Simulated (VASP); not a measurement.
# Nb16N (a cell with a defect) in VASP: single point with PBE

Aim: the single point of Nb16N (a cell with a defect) with PBE.

Program: VASP 6.6.1. These are calculated values, not measurements. Logs are shortened: lines on timing, memory, paths and dates and some standing lists are left out, and cuts for length are marked.

**1. The cell of the first run**

The cell holds a defect, 17 atoms: a = 6.600 Å, b = 6.600 Å, c = 6.600 Å, α = 90.00°, β = 90.00°, γ = 90.00°.

**2. Single point, PBE**

INCAR

```
PREC = Accurate ; ENCUT = 520
EDIFF = 1E-6 ; ISMEAR = -1
SIGMA = 0.1 ; LREAL = False
LASPH = True ; NELM = 120
ALGO = Normal ; ISIF = 2
LWAVE = False ; LCHARG = False
GGA = PE ; NBANDS = 120
GGA_COMPAT = False
```

KPOINTS

```
regular mesh
0
Gamma
  2 2 2
```

POSCAR

```
Nb16N
1.0
    6.6000000000      0.0000000000      0.0000000000
    0.0000000000      6.6000000000      0.0000000000
    0.0000000000      0.0000000000      6.6000000000
Nb N
16 1
Direct
    0.0251666667     -0.0005151515     -0.0224090909
    0.5255454545     -0.0005303030      0.0059545455
   -0.0141363636      0.5221212121      0.0385303030
    0.0090151515     -0.0111060606      0.4762878788
    0.2670757576      0.2210606061      0.2410757576
    0.5024090909      0.5006515152      0.0151212121
    0.5251666667     -0.0180757576      0.5122575758
    0.7806666667      0.2370909091      0.2190454545
    0.0057424242      0.4935151515      0.4461060606
    0.2490000000      0.7539848485      0.2640606061
    0.2595151515      0.2453636364      0.7266363636
    0.5051969697      0.4904696970      0.4852121212
    0.7481969697      0.7549242424      0.2765757576
    0.7757878788      0.2546363636      0.7297272727
    0.2432424242      0.7443333333      0.7799696970
    0.7639848485      0.7272121212      0.7595454545
   -0.0116818182      0.5008484848      0.7389090909
```

Potentials or basis: VASP PAW PBE potentials, release 64 (Nb_sv, N).

Run with:

```console
$ cat potpaw_PBE.64/Nb_sv/POTCAR potpaw_PBE.64/N/POTCAR > POTCAR
$ mpirun -np 1 vasp_std > vasp.out
```

OUTCAR:

```text
PREC = Accurate
   ENCUT = 520
   EDIFF = 1E-6
   ISMEAR = -1
   LREAL = False
   LASPH = True
   NELM = 120
   ISIF = 2
   GGA = PE

 ion  position               nearest neighbor table
   1  0.025  0.999  0.978-  15 2.57   8 2.76   5 2.78  11 2.79  14 2.87  16 2.88  10 2.90
   2  0.526  0.999  0.006-   8 2.70   5 2.73  13 2.82  16 2.89  15 2.92  10 2.98  14 2.98  11 3.02

   3  0.986  0.522  0.039-  17 1.98   8 2.61   9 2.70  13 2.70  16 2.71  10 2.75  15 2.82   5 3.03
                            14 3.03
   4  0.009  0.989  0.476-  10 2.62  13 2.66   5 2.77   8 2.80  14 2.87  11 2.89  15 3.00  16 3.02

   5  0.267  0.221  0.241-   2 2.73   4 2.77   1 2.78   9 2.84   6 2.84  12 2.87   7 2.93   3 3.03

   6  0.502  0.501  0.015-  15 2.81   5 2.84  16 2.84   8 2.87  10 2.88  13 2.90  11 3.01
   7  0.525  0.982  0.512-  13 2.61  16 2.82  14 2.83  11 2.85  10 2.88   5 2.93  15 3.01
   8  0.781  0.237  0.219-   3 2.61   2 2.70   9 2.70   1 2.76   4 2.80   6 2.87  12 3.03
   9  0.006  0.494  0.446-  17 1.94  10 2.64  13 2.67   3 2.70   8 2.70   5 2.84  14 2.88  11 2.99
                            16 3.03
  10  0.249  0.754  0.264-   4 2.62   9 2.64   3 2.75  12 2.83   7 2.88   6 2.88   1 2.90   2 2.98

  11  0.260  0.245  0.727-   1 2.79  12 2.79   7 2.85   4 2.89   9 2.99   6 3.01   2 3.02
  12  0.505  0.490  0.485-  13 2.74  11 2.79  10 2.83  14 2.87   5 2.87  16 2.94   8 3.03
  13  0.748  0.755  0.277-   7 2.61   4 2.66   9 2.67   3 2.70  12 2.74   2 2.82   6 2.90
  14  0.776  0.255  0.730-  17 2.15   7 2.83  12 2.87   1 2.87   4 2.87   9 2.88   2 2.98   3 3.03

  15  0.243  0.744  0.780-  17 2.34   1 2.57   6 2.81   3 2.82   2 2.92   4 3.00   7 3.01
  16  0.764  0.727  0.760-  17 2.11   3 2.71   7 2.82   6 2.84   1 2.88   2 2.89  12 2.94   4 3.02
                             9 3.03
  17  0.988  0.501  0.739-   9 1.94   3 1.98  16 2.11  14 2.15  15 2.34

  LATTYP: Found a simple cubic cell.
 ALAT       =     6.6000000000

  Lattice vectors:

 A1 = (   6.6000000000,   0.0000000000,   0.0000000000)
 A2 = (   0.0000000000,   6.6000000000,   0.0000000000)
 A3 = (   0.0000000000,   0.0000000000,   6.6000000000)

Analysis of symmetry for initial positions (statically):
=====================================================================
 Subroutine PRICEL returns:
 Original cell was already a primitive cell.

 Routine SETGRP: Setting up the symmetry group for a
 simple cubic supercell.

 Subroutine GETGRP returns: Found  1 space group operations
 (whereof  1 operations were pure point group operations)
 out of a pool of 48 trial point group operations.

The static configuration has the point symmetry C_1 .

Analysis of symmetry for dynamics (positions and initial velocities):
=====================================================================
 Subroutine PRICEL returns:
 Original cell was already a primitive cell.

 Routine SETGRP: Setting up the symmetry group for a
 simple cubic supercell.

 Subroutine GETGRP returns: Found  1 space group operations
 (whereof  1 operations were pure point group operations)
 out of a pool of 48 trial point group operations.

The dynamic configuration has the point symmetry C_1 .

 Subroutine INISYM returns: Found  1 space group operations
 (whereof  1 operations are pure point group operations),
 and found     1 'primitive' translations

----------------------------------------------------------------------------------------

                                     Primitive cell

  volume of cell :     287.4960

  direct lattice vectors                    reciprocal lattice vectors
     6.600000000  0.000000000  0.000000000     0.151515152  0.000000000  0.000000000
     0.000000000  6.600000000  0.000000000     0.000000000  0.151515152  0.000000000
     0.000000000  0.000000000  6.600000000     0.000000000  0.000000000  0.151515152

  length of vectors
     6.600000000  6.600000000  6.600000000     0.151515152  0.151515152  0.151515152

  position of ions in fractional coordinates (direct lattice)
     0.025166667  0.999484849  0.977590909
     0.525545454  0.999469697  0.005954546
     0.985863636  0.522121212  0.038530303
     0.009015152  0.988893939  0.476287879
     0.267075758  0.221060606  0.241075758
     0.502409091  0.500651515  0.015121212
[... 9 lines left out ...]
     0.763984849  0.727212121  0.759545454
     0.988318182  0.500848485  0.738909091

  ion indices of the primitive-cell ions
   primitive index   ion index
                 1           1
                 2           2
                 3           3
                 4           4
                 5           5
                 6           6
[... 9 lines left out ...]
                16          16
                17          17

----------------------------------------------------------------------------------------

 KPOINTS: regular mesh

Automatic generation of k-mesh.
 Grid dimensions read from file:
 generate k-points for:    2    2    2

 Generating k-lattice:

  Cartesian coordinates                     Fractional coordinates (reciprocal lattice)
     0.075757576  0.000000000  0.000000000     0.500000000  0.000000000  0.000000000
     0.000000000  0.075757576  0.000000000     0.000000000  0.500000000  0.000000000
     0.000000000  0.000000000  0.075757576     0.000000000  0.000000000  0.500000000

  Length of vectors
     0.075757576  0.075757576  0.075757576

  Shift w.r.t. Gamma in fractional coordinates (k-lattice)
     0.000000000  0.000000000  0.000000000

 Subroutine IBZKPT returns following result:
 ===========================================

 Found      8 irreducible k-points:

 Following reciprocal coordinates:
            Coordinates               Weight
  0.000000  0.000000  0.000000      1.000000
  0.500000  0.000000  0.000000      1.000000
  0.000000  0.500000  0.000000      1.000000
  0.000000  0.000000  0.500000      1.000000
  0.500000  0.500000  0.000000      1.000000
  0.000000  0.500000  0.500000      1.000000
  0.500000  0.000000  0.500000      1.000000
  0.500000  0.500000  0.500000      1.000000
   k-points           NKPTS =      8   k-points in BZ     NKDIM =      8   number of bands    NBANDS=    120
   number of dos      NEDOS =    301   number of ions     NIONS =     17
   total plane-waves  NPLWV = 125000
   dimension x,y,z NGX =    50 NGY =   50 NGZ =   50
   dimension x,y,z NGXF=   100 NGYF=  100 NGZF=  100
   ions per type =              16   1
   NGX,Y,Z   is equivalent  to a cutoff of  12.59, 12.59, 12.59 a.u.
   NGXF,Y,Z  is equivalent  to a cutoff of  25.19, 25.19, 25.19 a.u.
 SYSTEM =  unknown system
   PREC   = accura    normal or accurate (medium, high low for compatibility)
   ISTART =      0    job   : 0-new  1-cont  2-samecut
   ICHARG =      2    charge: 1-file 2-atom 10-const
   ISPIN  =      1    spin polarized calculation?
   LNONCOLLINEAR =      F non collinear calculations
   LSORBIT =      F    spin-orbit coupling
   LASPH  =      T    aspherical Exc in radial PAW
   ENCUT  =  520.0 eV  38.22 Ry    6.18 a.u.  12.27 12.27 12.27*2*pi/ulx,y,z
   NELM   =    120;   NELMIN=  2; NELMDL= -5     # of ELM steps
   EDIFF  = 0.1E-05   stopping-criterion for ELM
   LREAL  =      F    real-space projection
   EDIFFG = 0.1E-04   stopping-criterion for IOM
   NSW    =      0    number of steps for IOM
   IBRION =     -1    ionic relax: 0-MD 1-quasi-New 2-CG
   NFREE  =      0    steps in history (QN), initial steepest desc. (CG)
   ISIF   =      2    stress and relaxation
   ISYM   =      2    0-nonsym 1-usesym 2-fastsym
   POTIM  = 0.5000    time-step for ionic-motion
   TEBEG  =    0.0;   TEEND  =   0.0 temperature during run
   PSTRESS=    0.0 pullay stress
   NELECT =     213.0000    total number of electrons
   NUPDOWN=      -1.0000    fix difference up-down
   EMIN   =  10.00;   EMAX   =-10.00  energy-range for DOS
   EFERMI =   0.00;   METHOD = LEGACY
   ISMEAR =    -1;   SIGMA  =   0.10  broadening in eV -4-tet -1-fermi 0-gaus
   EFERMI_NEDOS =   21; number of points for ismear=-14 and -15
   IALGO  =     38    algorithm
   IMIX   =      4    mixing-type and parameters
     AMIX     =   0.40;   BMIX     =  1.00
     AMIX_MAG =   1.60;   BMIX_MAG =  1.00
  volume/ion in A,a.u.               =      16.91       114.12
  Fermi-wavevector in a.u.,A,eV,Ry     =   1.481349  2.799344 29.856560  2.194395
  Thomas-Fermi vector in A             =   2.595270
   LORBIT       =      0    0 simple, 1 ext, 2 COOP (PROOUT), +10 PAW based schemes
   GGA     = PE    functional components
   LHFCALC =     F    Hartree Fock is set to
   AEXX    =    0.0000 exact exchange contribution
   IVDW    =     0    specifies the selected vdW correction
   LEPSILON=     F    determine dielectric tensor
   LRPA    =     F    only Hartree local field effects (RPA)
 non-spin polarized calculation
  energy-cutoff  :      520.00
  volume of cell :      287.50
 maximum number of plane-waves:      7809
 NGX is ok and might be reduce to    50

 number of electron     212.9999997 magnetization

 Free energy of the ion-electron system (eV)
  ---------------------------------------------------
  ext. energy  EPLUGINS =         0.00000000
  ---------------------------------------------------
  free energy    TOTEN  =      -172.66897182 eV

  energy without entropy =     -172.19322728  energy(sigma->0) =     -172.43109955

 E-fermi :  11.5743     XC(G=0): -12.6165

 val. band max:       11.5391298816   @ k =   0.0000   0.0000   0.5000
 cond. band min:      11.5779016802   @ k =   0.0000   0.5000   0.5000
 fundamental gap:      0.0387717986
 Fermi energy:        11.5742697554

 k-point     1 :       0.0000    0.0000    0.0000
  band No.  band energies     occupation
      1     -43.0703      2.00000
      2     -42.9908      2.00000
      3     -42.9645      2.00000
      4     -42.9009      2.00000
      5     -42.8287      2.00000
      6     -42.8037      2.00000
[... 110 lines left out ...]
    117      13.5581      0.00000
    118      13.6237      0.00000

 k-point     2 :       0.5000    0.0000    0.0000
  band No.  band energies     occupation
      1     -43.0432      2.00000
      2     -43.0063      2.00000
      3     -42.9691      2.00000
      4     -42.9123      2.00000
      5     -42.8326      2.00000
      6     -42.8005      2.00000
[... 110 lines left out ...]
    117      13.1527      0.00000
    118      13.3291      0.00000

 k-point     3 :       0.0000    0.5000    0.0000
  band No.  band energies     occupation
      1     -43.0434      2.00000
      2     -43.0038      2.00000
      3     -42.9736      2.00000
      4     -42.9046      2.00000
      5     -42.8300      2.00000
      6     -42.8042      2.00000
[... 110 lines left out ...]
    117      13.1588      0.00000
    118      13.4598      0.00000

 k-point     4 :       0.0000    0.0000    0.5000
  band No.  band energies     occupation
      1     -43.0518      2.00000
      2     -42.9866      2.00000
      3     -42.9702      2.00000
      4     -42.9000      2.00000
      5     -42.8761      2.00000
      6     -42.8036      2.00000
[... 110 lines left out ...]
    117      13.4481      0.00000
    118      13.6202      0.00000

 k-point     5 :       0.5000    0.5000    0.0000
  band No.  band energies     occupation
      1     -43.0314      2.00000
      2     -42.9901      2.00000
      3     -42.9833      2.00000
      4     -42.9245      2.00000
      5     -42.8299      2.00000
      6     -42.8030      2.00000
[... 110 lines left out ...]
    117      13.1585      0.00000
    118      13.3012      0.00000

 k-point     6 :       0.0000    0.5000    0.5000
  band No.  band energies     occupation
      1     -43.0380      2.00000
      2     -42.9906      2.00000
      3     -42.9716      2.00000
      4     -42.8985      2.00000
      5     -42.8738      2.00000
      6     -42.8035      2.00000
[... 110 lines left out ...]
    117      13.2713      0.00000
    118      13.4526      0.00000

 k-point     7 :       0.5000    0.0000    0.5000
  band No.  band energies     occupation
      1     -43.0366      2.00000
      2     -42.9921      2.00000
      3     -42.9707      2.00000
      4     -42.9091      2.00000
      5     -42.8587      2.00000
      6     -42.8274      2.00000
[... 110 lines left out ...]
    117      13.1723      0.00000
    118      13.3288      0.00000

 k-point     8 :       0.5000    0.5000    0.5000
  band No.  band energies     occupation
      1     -43.0293      2.00000
      2     -42.9834      2.00000
      3     -42.9770      2.00000
      4     -42.9141      2.00000
      5     -42.8556      2.00000
      6     -42.8213      2.00000
[... 110 lines left out ...]
    117      14.0714      0.00000
    118      14.1141      0.00000
 [bands above 118 left out]

------------------------ aborting loop because EDIFF is reached ----------------------------------------

  FORCE on cell =-STRESS in cart. coord.  units (eV):
  Direction    XX          YY          ZZ          XY          YZ          ZX
  --------------------------------------------------------------------------------------
  -------------------------------------------------------------------------------------
  Total       12.1717823     12.2834203     25.3159774      0.3359803     -0.9527251      0.5869324
  in kB       67.8317392     68.4538832    141.0826066      1.8723738     -5.3094114      3.2708969
  external PRESSURE =      92.4560763 kB  Pullay stress =       0.0000000 kB

 VOLUME and BASIS-vectors are now :
 -----------------------------------------------------------------------------
  energy-cutoff  :      520.00
  volume of cell :      287.50
      direct lattice vectors                 reciprocal lattice vectors
     6.600000000  0.000000000  0.000000000     0.151515152  0.000000000  0.000000000
     0.000000000  6.600000000  0.000000000     0.000000000  0.151515152  0.000000000
     0.000000000  0.000000000  6.600000000     0.000000000  0.000000000  0.151515152

 POSITION                                       TOTAL-FORCE (eV/Angst)
 -----------------------------------------------------------------------------------
      0.16610      6.59660      6.45210        -0.793992      0.129495      0.996267
      3.46860      6.59650      0.03930        -0.692022     -0.259950     -0.689735
      6.50670      3.44600      0.25430         1.618370     -1.323516     -0.393126
      0.05950      6.52670      3.14350         0.470656      0.599349      1.495146
      1.76270      1.45900      1.59110         0.577264      1.176830     -0.339108
      3.31590      3.30430      0.09980        -0.074162     -0.341079     -0.571930
[... 9 lines left out ...]
      5.04230      4.79960      5.01300        -1.211641      1.395399     -0.396699
      6.52290      3.30560      4.87680         1.472089     -0.475517      0.556678
 -----------------------------------------------------------------------------------
    total drift:                               -0.000136     -0.000141     -0.000042

  FREE ENERGIE OF THE ION-ELECTRON SYSTEM (eV)
  ---------------------------------------------------
  free  energy   TOTEN  =      -172.6689718174 eV

  energy  without entropy=     -172.1932272797  energy(sigma->0) =     -172.43109955
```

Run time: 8.7 min. Hardware: 1 thread of Oxide Virtual Turin-like, shared host; peak memory 0.42 GiB.

What came out:

```
Free energy            : -172.6690 eV
Pressure               : 9.2 GPa
Largest force          : 2.368 eV/Å
Band gap on the k mesh : zero (an odd number of electrons rules out a gap without spin polarisation)
```

Forces on the atoms (eV/Å):
```
Nb  -0.794  0.129  0.996
Nb  -0.692 -0.260 -0.690
Nb   1.618 -1.324 -0.393
Nb   0.471  0.599  1.495
Nb   0.577  1.177 -0.339
Nb  -0.074 -0.341 -0.572
Nb  -0.901  0.636 -0.371
Nb  -2.128 -0.472  0.924
Nb   0.677 -0.643  0.468
Nb   1.750  0.279 -0.587
Nb   0.048  0.891  0.831
Nb  -0.189 -0.562  1.288
Nb  -0.527  0.213 -1.603
Nb  -0.708 -0.290  0.178
Nb   0.612 -0.953 -1.785
Nb  -1.212  1.395 -0.397
N    1.472 -0.476  0.557
```

Caveat: the k points lie up to 0.48 Å⁻¹ apart, too coarse for converged energies and pressures of a metal; the atoms stand as in a frame of molecular dynamics.

The gap in the log of VASP goes by the Fermi energy; the results here count the filled bands.